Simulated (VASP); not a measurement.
# SnSe2 (P-3m1) in VASP: further runs

SnSe2 is run at these levels: PBE-based global hybrid with 35 % exact exchange, HSE06, PBE; tasks: single point.

Program: VASP 6.6.1. These are calculated values, not measurements. Logs are shortened: lines on timing, memory, paths and dates and some standing lists are left out, and cuts for length are marked.

## Step 1: The cell of the first run

Symmetry: P-3m1, No. 164, trigonal system. The conventional cell has a = 3.825 Å, b = 3.825 Å, c = 6.227 Å, α = 90.00°, β = 90.00°, γ = 120.00°. Sn (site symmetry -3m) has 6 Se at 2.71 Å within 3.6 Å. Se (site symmetry 3m) has 3 Sn at 2.71 Å within 3.6 Å.

## Step 2: Single point, PBE-based global hybrid with 35 % exact exchange

File POSCAR:

```
SnSe2
1.0
    3.8251493285      0.0000000000      0.0000000000
   -1.9125746643      3.3126764918      0.0000000000
    0.0000000000      0.0000000000      6.2270790148
Sn Se
1 2
Direct
    0.0000000000      0.0000000000      0.0000000000
    0.3333333333      0.6666666667      0.2530782257
    0.6666666667      0.3333333333      0.7469217743
```

File INCAR.step1:

```
ALGO = Normal
EDIFF = 1E-5
ENCUT = 520
GGA = PE
ISIF = 2
ISMEAR = 0
LASPH = True
LCHARG = False
LREAL = False
LWAVE = True
NBANDS = 20
NELM = 60
PREC = Accurate
SIGMA = 0.01
```

File INCAR.step2:

```
AEXX = 0.35
ALGO = Normal
EDIFF = 1E-7
ENCUT = 520
GGA = PE
ISIF = 2
ISMEAR = 0
ISTART = 1
LASPH = True
LCHARG = False
LHFCALC = True
LREAL = False
LWAVE = False
NBANDS = 20
NELM = 60
PREC = Accurate
PRECFOCK = Normal
SIGMA = 0.01
```

File KPOINTS:

```
k-points
0
Gamma
  6 6 2
```

Potentials or basis: VASP PAW PBE potentials, release 64 (Sn_d, Se).

Started as:

```console
cat potpaw_PBE.64/Sn_d/POTCAR potpaw_PBE.64/Se/POTCAR > POTCAR
cp INCAR.step1 INCAR
mpirun -np 1 vasp_std > vasp.out
cp INCAR.step2 INCAR
mpirun -np 1 vasp_std > vasp.out
```

OUTCAR:

```text
AEXX = 0.35
   EDIFF = 1E-7
   ENCUT = 520
   GGA = PE
   ISIF = 2
   ISMEAR = 0
   ISTART = 1
   LASPH = True
   LHFCALC = True
   LREAL = False
   NELM = 60
   PREC = Accurate
   PRECFOCK = Normal

 ion  position               nearest neighbor table
   1  0.000  0.000  0.000-   2 2.71   3 2.71   3 2.71   2 2.71   3 2.71   2 2.71
   2  0.333  0.667  0.253-   1 2.71   1 2.71   1 2.71
   3  0.667  0.333  0.747-   1 2.71   1 2.71   1 2.71

  LATTYP: Found a hexagonal cell.
 ALAT       =     3.8251493285
 C/A-ratio  =     1.6279309590

  Lattice vectors:

 A1 = (   3.8251493285,   0.0000000000,   0.0000000000)
 A2 = (  -1.9125746643,   3.3126764918,   0.0000000000)
 A3 = (   0.0000000000,   0.0000000000,   6.2270790148)

Analysis of symmetry for initial positions (statically):
=====================================================================
 Subroutine PRICEL returns:
 Original cell was already a primitive cell.

 Routine SETGRP: Setting up the symmetry group for a
 hexagonal supercell.

 Subroutine GETGRP returns: Found 12 space group operations
 (whereof 12 operations were pure point group operations)
 out of a pool of 24 trial point group operations.

The static configuration has the point symmetry D_3d.

Analysis of symmetry for dynamics (positions and initial velocities):
=====================================================================
 Subroutine PRICEL returns:
 Original cell was already a primitive cell.

 Routine SETGRP: Setting up the symmetry group for a
 hexagonal supercell.

 Subroutine GETGRP returns: Found 12 space group operations
 (whereof 12 operations were pure point group operations)
 out of a pool of 24 trial point group operations.

The dynamic configuration has the point symmetry D_3d.

 Subroutine INISYM returns: Found 12 space group operations
 (whereof 12 operations are pure point group operations),
 and found     1 'primitive' translations

----------------------------------------------------------------------------------------

                                     Primitive cell
[... 81 lines left out ...]
   NELM   =     60;   NELMIN=  2; NELMDL=  0     # of ELM steps
   EDIFF  = 0.1E-06   stopping-criterion for ELM
   LREAL  =      F    real-space projection
   EDIFFG = 0.1E-05   stopping-criterion for IOM
   NSW    =      0    number of steps for IOM
   IBRION =     -1    ionic relax: 0-MD 1-quasi-New 2-CG
   NFREE  =      0    steps in history (QN), initial steepest desc. (CG)
   ISIF   =      2    stress and relaxation
   ISYM   =      3    0-nonsym 1-usesym 2-fastsym
   POTIM  = 0.5000    time-step for ionic-motion
   TEBEG  =    0.0;   TEEND  =   0.0 temperature during run
   PSTRESS=    0.0 pullay stress
   NELECT =      26.0000    total number of electrons
   NUPDOWN=      -1.0000    fix difference up-down
   EMIN   =  10.00;   EMAX   =-10.00  energy-range for DOS
   EFERMI =   0.00;   METHOD = LEGACY
   ISMEAR =     0;   SIGMA  =   0.01  broadening in eV -4-tet -1-fermi 0-gaus
   EFERMI_NEDOS =   21; number of points for ismear=-14 and -15
   IALGO  =     38    algorithm
   IMIX   =      1    mixing-type and parameters
     AMIX     =   0.40;   BMIX     =  1.00
     AMIX_MAG =   1.60;   BMIX_MAG =  1.00
  volume/ion in A,a.u.               =      26.30       177.50
  Fermi-wavevector in a.u.,A,eV,Ry     =   1.130738  2.136785 17.395982  1.278569
  Thomas-Fermi vector in A             =   2.267435
   LORBIT       =      0    0 simple, 1 ext, 2 COOP (PROOUT), +10 PAW based schemes
   GGA     = PE    functional components
   LHFCALC =     T    Hartree Fock is set to
   PRECFOCK=normal    Normal, Fast or Accurate (Low or Medium for compatibility)
   ENCUT4O =  -1.0   cutoff for four orbital integrals eV
   NKREDX  =     1    reduce k-point grid by
   NKREDY  =     1    reduce k-point grid by
   NKREDZ  =     1    reduce k-point grid by
   AEXX    =    0.3500 exact exchange contribution
   HFSCREEN=    0.0000 screening length (either q_TF or 0.3 A-1)
   HFSCREENC=   0.0000 screening length for correlation (either q_TF or 0.3 A-1)
   ENCUTFOCK=  -1.0 apply spherical cutoff to Coloumb kernel
   IVDW    =     0    specifies the selected vdW correction
   LEPSILON=     F    determine dielectric tensor
   LRPA    =     F    only Hartree local field effects (RPA)
 non-spin polarized calculation
 Gauss-broadening in eV      SIGMA  =   0.01
  energy-cutoff  :      520.00
  volume of cell :       78.91
 maximum number of plane-waves:      2142
  NGX = 24; NGY = 24; NGZ = 36

 number of electron      26.0000000 magnetization

 Free energy of the ion-electron system (eV)
  ---------------------------------------------------
  ext. energy  EPLUGINS =         0.00000000
  ---------------------------------------------------
  free energy    TOTEN  =       -17.86155002 eV

  energy without entropy =      -17.86155002  energy(sigma->0) =      -17.86155002

 E-fermi :   2.7184     XC(G=0):  -6.6304

 val. band max:        2.6485972778   @ k =   0.1667   0.0000   0.0000
 cond. band min:       5.3107816109   @ k =   0.5000  -0.0000   0.5000
 fundamental gap:      2.6621843331
 Fermi energy:         2.7183522310

 k-point     1 :       0.0000    0.0000    0.0000
  band No.  band energies     occupation
      1     -21.5286      2.00000
      2     -21.5286      2.00000
      3     -21.4690      2.00000
      4     -21.4579      2.00000
      5     -21.4579      2.00000
      6     -13.0333      2.00000
[... 311 lines left out ...]
     19      14.3068      0.00000
     20      14.3068      0.00000

------------------------ aborting loop because EDIFF is reached ----------------------------------------

  FORCE on cell =-STRESS in cart. coord.  units (eV):
  Direction    XX          YY          ZZ          XY          YZ          ZX
  --------------------------------------------------------------------------------------
  -------------------------------------------------------------------------------------
  Total       -0.6972652     -0.6972652     -0.7855804      0.0000000      0.0000000     -0.0000000
  in kB      -14.1578331    -14.1578331    -15.9510556      0.0000000      0.0000000     -0.0000000
  external PRESSURE =     -14.7555739 kB  Pullay stress =       0.0000000 kB

 VOLUME and BASIS-vectors are now :
 -----------------------------------------------------------------------------
  energy-cutoff  :      520.00
  volume of cell :       78.91
      direct lattice vectors                 reciprocal lattice vectors
     3.825149328  0.000000000  0.000000000     0.261427702  0.150935354  0.000000000
    -1.912574664  3.312676492  0.000000000     0.000000000  0.301870709  0.000000000
     0.000000000  0.000000000  6.227079015     0.000000000  0.000000000  0.160588937

 POSITION                                       TOTAL-FORCE (eV/Angst)
 -----------------------------------------------------------------------------------
      0.00000      0.00000      0.00000        -0.000000      0.000000     -0.000000
     -0.00000      2.20845      1.57594        -0.000000     -0.000000     -0.431357
      1.91257      1.10423      4.65114         0.000000      0.000000      0.431357
 -----------------------------------------------------------------------------------
    total drift:                                0.000000      0.000000      0.000000

  FREE ENERGIE OF THE ION-ELECTRON SYSTEM (eV)
  ---------------------------------------------------
  free  energy   TOTEN  =       -17.8615500214 eV

  energy  without entropy=      -17.8615500214  energy(sigma->0) =      -17.86155002
```

OUTCAR.step1:

```text
EDIFF = 1E-5
   ENCUT = 520
   GGA = PE
   ISIF = 2
[... 536 lines left out ...]
      0.00000      0.00000      0.00000        -0.000000      0.000000      0.000000
     -0.00000      2.20845      1.57594         0.000000      0.000000      0.262432
      1.91257      1.10423      4.65114        -0.000000     -0.000000     -0.262432
 -----------------------------------------------------------------------------------
    total drift:                                0.000000      0.000000      0.000000

  FREE ENERGIE OF THE ION-ELECTRON SYSTEM (eV)
  ---------------------------------------------------
  free  energy   TOTEN  =       -11.8197788499 eV

  energy  without entropy=      -11.8197788499  energy(sigma->0) =      -11.81977885
```

It took 42 min on 1 thread of Intel Xeon Platinum 8259CL at 2.50GHz (Skylake/Cascade Lake), shared host; peak memory 0.22 GiB.

Results:

```yaml
Free_energy: -17.8616 eV
Pressure: -1.5 GPa
Largest_force: 0.431 eV/Å
Band_gap_on_the_k_mesh: 2.66 eV (least direct gap 3.23 eV)
```

Forces in eV/Å, atoms in the order of the input:
```
Sn   0.000  0.000  0.000
Se   0.000  0.000 -0.431
Se   0.000  0.000  0.431
```

Stress tensor (GPa, compression positive):
```
-1.42  0.00  0.00
 0.00 -1.42  0.00
 0.00  0.00 -1.60
```

Levels at points of the mesh, in eV from the valence-band top:
```
           k point  band 10  band 11  band 12  band 13  band 14  band 15  band 16  band 17
(0.00, 0.00, 0.00)    -0.62    -0.27    -0.27    -0.19     3.04     5.22     7.02     7.02
(0.50, 0.00, 0.00)    -3.32    -2.79    -1.33    -0.27     3.05     5.97     7.57     7.76
(0.00, 0.00, 0.50)    -0.74    -0.74    -0.09    -0.09     4.58     5.15     6.71     6.71
(0.50, 0.00, 0.50)    -2.58    -2.25    -0.94    -0.71     2.66     6.38     7.01     8.02
```

Caveat: the k points lie up to 0.50 Å⁻¹ apart; the PAW data sets were made with another functional, which shifts forces and pressure a little; spin-orbit coupling is left out, which moves the levels of the heavy elements. A k mesh can miss the band edges.

## Step 3: Single point, HSE06

POSCAR is that of step 2.

File INCAR.step1:

```
PREC = Accurate
ENCUT = 520
EDIFF = 1E-5
ISMEAR = 1
SIGMA = 0.05
LREAL = F
LASPH = T
NELM = 100
ALGO = Normal
ISIF = 2
LWAVE = T
GGA = PE
NBANDS = 20
```

File INCAR.step2:

```
PREC = Accurate
ENCUT = 520
EDIFF = 1E-6
ISMEAR = 1
SIGMA = 0.05
LREAL = F
LASPH = T
NELM = 100
ALGO = Normal
ISIF = 2
LWAVE = F
LCHARG = T
GGA = PE
LHFCALC = T
HFSCREEN = 0.2079
PRECFOCK = Normal
LELF = T
LVHAR = T
ISTART = 1
NBANDS = 20
```

File KPOINTS:

```
Automatic mesh
0
Gamma
  6 6 2
```

Potentials or basis: VASP PAW PBE potentials, release 64 (Sn_d, Se).

Started as:

```console
cat potpaw_PBE.64/Sn_d/POTCAR potpaw_PBE.64/Se/POTCAR > POTCAR
cp INCAR.step1 INCAR
mpirun -np 1 vasp_std > vasp.out
cp INCAR.step2 INCAR
mpirun -np 1 vasp_std > vasp.out
```

It took 37 min on 1 thread of Intel Xeon Platinum 8259CL at 2.50GHz (Skylake/Cascade Lake), shared host; peak memory 0.32 GiB.

The run converged. Its results:

```yaml
Free_energy: -14.5467 eV
Pressure: 0.0 GPa
Largest_force: 0.231 eV/Å
Band_gap_on_the_k_mesh: 1.43 eV (least direct gap 1.92 eV)
```

Forces on the atoms (eV/Å):
```
Sn   0.000  0.000  0.000
Se   0.000  0.000 -0.231
Se   0.000  0.000  0.231
```

Stress tensor (GPa, compression positive):
```
 0.04  0.00  0.00
 0.00  0.04  0.00
 0.00  0.00 -0.21
```

Levels at points of the mesh, in eV from the valence-band top:
| k point | band 11 | band 12 | band 13 | band 14 | band 15 | band 16 |
| --- | --- | --- | --- | --- | --- | --- |
| (0.00, 0.00, 0.00) | -0.26 | -0.26 | -0.12 | 1.80 | 3.93 | 5.63 |
| (0.50, 0.00, 0.00) | -2.65 | -1.26 | -0.24 | 1.82 | 4.65 | 6.24 |
| (0.00, 0.00, 0.50) | -0.69 | -0.09 | -0.09 | 3.28 | 3.85 | 5.34 |
| (0.50, 0.00, 0.50) | -2.12 | -0.86 | -0.66 | 1.42 | 5.06 | 5.66 |

Caveat: the k points lie up to 0.50 Å⁻¹ apart; the PAW data sets were made with another functional, which shifts forces and pressure a little; spin-orbit coupling is left out, which moves the levels of the heavy elements; this functional lacks dispersion, which binds layers or chains, so the pressure and a relaxed spacing across them are unreliable. A k mesh can miss the band edges.

## Step 4: Single point, PBE

File INCAR:

```
ALGO = Normal
EDIFF = 1E-6
ENCUT = 500
GGA = PE
GGA_COMPAT = False
ISIF = 2
ISMEAR = 0
LASPH = True
LCHARG = False
LREAL = False
LWAVE = False
NBANDS = 20
NELM = 120
PREC = Accurate
SIGMA = 0.01
```

File KPOINTS:

```
k-points
0
Gamma
  6 6 2
```

POSCAR is that of step 3.

Potentials or basis: VASP PAW PBE potentials, release 64 (Sn_d, Se).

Started as:

```console
cat potpaw_PBE.64/Sn_d/POTCAR potpaw_PBE.64/Se/POTCAR > POTCAR
mpirun -np 1 vasp_std > vasp.out
```

OUTCAR:

```text
EDIFF = 1E-6
   ENCUT = 500
   GGA = PE
   ISIF = 2
   ISMEAR = 0
   LASPH = True
   LREAL = False
   NELM = 120
   PREC = Accurate

 ion  position               nearest neighbor table
   1  0.000  0.000  0.000-   2 2.71   3 2.71   3 2.71   2 2.71   3 2.71   2 2.71
   2  0.333  0.667  0.253-   1 2.71   1 2.71   1 2.71
   3  0.667  0.333  0.747-   1 2.71   1 2.71   1 2.71

  LATTYP: Found a hexagonal cell.
[... 504 lines left out ...]
------------------------ aborting loop because EDIFF is reached ----------------------------------------

  FORCE on cell =-STRESS in cart. coord.  units (eV):
  Direction    XX          YY          ZZ          XY          YZ          ZX
  --------------------------------------------------------------------------------------
  -------------------------------------------------------------------------------------
  Total        1.4918809      1.4918809      1.4079023     -0.0000000      0.0000000      0.0000000
  in kB       30.2923473     30.2923473     28.5871799     -0.0000000      0.0000000      0.0000000
  external PRESSURE =      29.7239582 kB  Pullay stress =       0.0000000 kB

 VOLUME and BASIS-vectors are now :
 -----------------------------------------------------------------------------
  energy-cutoff  :      500.00
  volume of cell :       78.91
      direct lattice vectors                 reciprocal lattice vectors
     3.825149328  0.000000000  0.000000000     0.261427702  0.150935354  0.000000000
    -1.912574664  3.312676492  0.000000000     0.000000000  0.301870709  0.000000000
     0.000000000  0.000000000  6.227079015     0.000000000  0.000000000  0.160588937

 POSITION                                       TOTAL-FORCE (eV/Angst)
 -----------------------------------------------------------------------------------
      0.00000      0.00000      0.00000         0.000000      0.000000      0.000000
     -0.00000      2.20845      1.57594        -0.000000     -0.000000      0.262995
      1.91257      1.10423      4.65114         0.000000      0.000000     -0.262995
 -----------------------------------------------------------------------------------
    total drift:                                0.000000      0.000000      0.000000

  FREE ENERGIE OF THE ION-ELECTRON SYSTEM (eV)
  ---------------------------------------------------
  free  energy   TOTEN  =       -11.8197842479 eV

  energy  without entropy=      -11.8197842479  energy(sigma->0) =      -11.81978425
```

stdout:

```text
POSCAR found type information on POSCAR SnSe
 POSCAR found :  2 types and       3 ions
 scaLAPACK will be used
 LDA part: xc-table for (Slater+PW92), standard interpolation
 POSCAR, INCAR and KPOINTS ok, starting setup
 FFT: planning ... GRIDC
 FFT: planning ... GRID_SOFT
 FFT: planning ... GRID
 WAVECAR not read
 entering main loop
```

Wall time 25 s (1 thread of Intel Xeon 8481C, shared host); peak memory 0.19 GiB.

What came out:

```yaml
Free_energy: -11.8198 eV
Pressure: 3.0 GPa
Largest_force: 0.263 eV/Å
Band_gap_on_the_k_mesh: 0.79 eV (least direct gap 1.12 eV)
```

Forces in eV/Å, atoms in the order of the input:
```
Sn   0.000  0.000  0.000
Se   0.000  0.000  0.263
Se   0.000  0.000 -0.263
```

Caveat: the k points lie up to 0.50 Å⁻¹ apart; semilocal functionals underestimate gaps, and a narrow one can read as zero; spin-orbit coupling is left out, which moves the levels of the heavy elements; this functional lacks dispersion, which binds layers or chains, so the pressure and a relaxed spacing across them are unreliable.

## Step 5: Overview

| level | cutoff (eV) | smearing | grid for exact exchange (PRECFOCK) | share of exact exchange | screening parameter | gap on the mesh (eV) | pressure (GPa) | largest force (eV/Å) |
| --- | --- | --- | --- | --- | --- | --- | --- | --- |
| PBE-based global hybrid with 35 % exact exchange | 520 | gaussian 0.01 eV | Normal | 0.35 | - | 2.66 | -1.5 | 0.43 |
| HSE06 | 520 | methfessel-paxton 0.05 eV | Normal | 0.25 | 0.2079 1/Å | 1.43 | 0.0 | 0.23 |
| PBE | 500 | gaussian 0.01 eV | - | - | - | 0.79 | 3.0 | 0.26 |

Alike in all rows: task single point; potentials or basis VASP PAW PBE potentials, release 64 (Sn_d, Se); no spin polarisation; cell as given; k mesh 6 × 6 × 2.

Caveats: all runs use coarse meshes; spin-orbit coupling is left out, which moves the levels of the heavy elements; the PAW data sets were made with another functional, which shifts forces and pressure a little (at least some runs); this functional lacks dispersion, which binds layers or chains, so the pressure and a relaxed spacing across them are unreliable (at least some runs); semilocal functionals underestimate gaps, and a narrow one can read as zero (at least some runs).

Total energies depend on the potentials used, so only differences within one code and one set of settings carry meaning.
